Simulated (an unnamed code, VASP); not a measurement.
# NiGe3 in VASP and in the unnamed code

INCAR

```
PREC     = Accurate       # precision mode
ENCUT    = 600            # plane-wave cutoff, eV
EDIFF    = 1E-6           # SCF threshold, eV
ISMEAR   = 0              # smearing method
SIGMA    = 0.1            # smearing width, eV
LREAL    = F              # projectors in reciprocal space
LASPH    = T              # aspherical terms in the spheres
NELM     = 80             # most SCF steps
ALGO     = Normal         # electronic algorithm
ISIF     = 3              # what is computed and relaxed
LWAVE    = F              # write WAVECAR
LCHARG   = F              # write CHGCAR
GGA      = PE             # functional
IBRION   = 2              # ionic algorithm
NSW      = 100            # ionic steps
EDIFFG   = -0.01          # ionic threshold
```

File KPOINTS:

```
Automatic mesh
0
Gamma
  12 12 4
```

Contents of POSCAR:

```
NiGe3
1.0
    2.8782698456      0.0000000000      0.0000000000
    0.0000000000      2.8782698456      0.0000000000
    0.0000000000      0.0000000000      8.2948952509
Ni Ge
1 3
Direct
    0.0000000000      0.0000000000      0.5000000000
    0.5000000000      0.5000000000      0.3198547063
    0.5000000000      0.5000000000      0.6801452937
    0.5000000000      0.5000000000      0.0000000000
```

Input for the unnamed code:

```yaml
crystal:
  lattice:
    - [2.8782698456, 0.0, 0.0]
    - [0.0, 2.8782698456, 0.0]
    - [0.0, 0.0, 8.2948952509]
  atoms:
    - { symbol: Ni, position: [0.0, 0.0, 0.5] }
    - { symbol: Ge, position: [0.5, 0.5, 0.3198547063] }
    - { symbol: Ge, position: [0.5, 0.5, 0.6801452937] }
    - { symbol: Ge, position: [0.5, 0.5, 0.0] }
basis:
  ecutwfc: 420
kpoints:
  mp_grid: { grid: [12, 12, 4] }
hamiltonian:
  xc: pbe
scf:
  occupations: { method: gaussian, width: 0.1 }
output:
  forces: true
  stress: true
  eigenvalues: true
  write_density: true
  write_potential: true
  elf: true
  volumetric_format: npy
relax:
  adjacent_minimum: "off"
  f_tol: 0.01
  max_steps: 80
  cell: { stress_tol: 0.05 }
```

Alike in both runs: task relaxation of cell and atoms; functional PBE; k mesh 12 × 12 × 4; occupations gaussian, width 0.1 eV; no spin polarisation.

|  | VASP | unnamed code |
| --- | --- | --- |
| version | VASP 6.6.1 | unnamed code |
| potentials or method | VASP PAW PBE potentials, release 64 (Ni, Ge_d) | scalar-relativistic, plane waves, PAW |
| plane-wave cutoff (eV) | 600 | 420 |
| valence electrons in the cell | 52 | 60 |

```csv
,VASP,unnamed code,unnamed code less VASP
"gap on the k mesh at the Fermi level, each at its own relaxed structure (eV)",none,none,-
relaxed volume (Å³/atom),17.18,17.17,-0.010
relaxed length of the cell vector where the two differ most in proportion (Å),8.536,8.542,+0.0067
```

A gap of «none» marks a metal or a gap that the smearing closes. VASP's potentials hold 52 valence electrons a cell and the unnamed code's 60, so a difference there can come from the potentials and not from the codes.

Time and hardware:

- unnamed code: 101 s of wall time on 1 thread of an Intel Xeon Platinum 8259CL (Skylake/Cascade Lake), started by `dft run input.yaml --threads 1 --pin off --max-ram 2560MiB --backend cpu --events-out ev --progress --plain --runs-dir out`.

Each run was timed once on a shared host, so it is rough. The unnamed code's time covers its whole relaxation, of 8 steps. The unnamed code was a development build.
